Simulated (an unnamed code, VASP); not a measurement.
# One calculation of Sc, two programs

```
Sc
1.0
     3.22808    0.00000    0.00000
    -1.61404    2.79560    0.00000
     0.00000    0.00000    4.98878
Sc
2
Cartesian
  0.0000 1.8637 1.2472
  1.6140 0.9319 3.7416
```

Alike in both runs: functional LDA; k mesh 11 × 11 × 6; occupations fermi-dirac, width 0.05 eV; collinear spin.

The unnamed code relaxed the structure, and its values are those at the end. VASP's run is a single point on that final structure, the one shown.

```csv
,VASP,unnamed code
version,VASP 6.6.1,unnamed code
potentials or method,"VASP PAW LDA potentials, release 64 (Sc_sv)","plane waves (420 eV) with PAW, scalar-relativistic"
plane-wave cutoff (eV),520,420
valence electrons in the cell,22,22
```

VASP gave:

| Quantity | Value |
| --- | --- |
| pressure (GPa) | 0.1 |
| net moment per atom (μB) | 0.00 |

Question: Which values does the unnamed code return?

Answer: Pressure (GPa): 0.0; net moment per atom (μB): 0.00.

The unnamed code warns that its potentials were made for another functional, while VASP's fit it. LDA's correlation is that of Perdew and Zunger in VASP and of Perdew and Wang (1992) in the unnamed code. The unnamed code's warnings: seeded moment not kept.
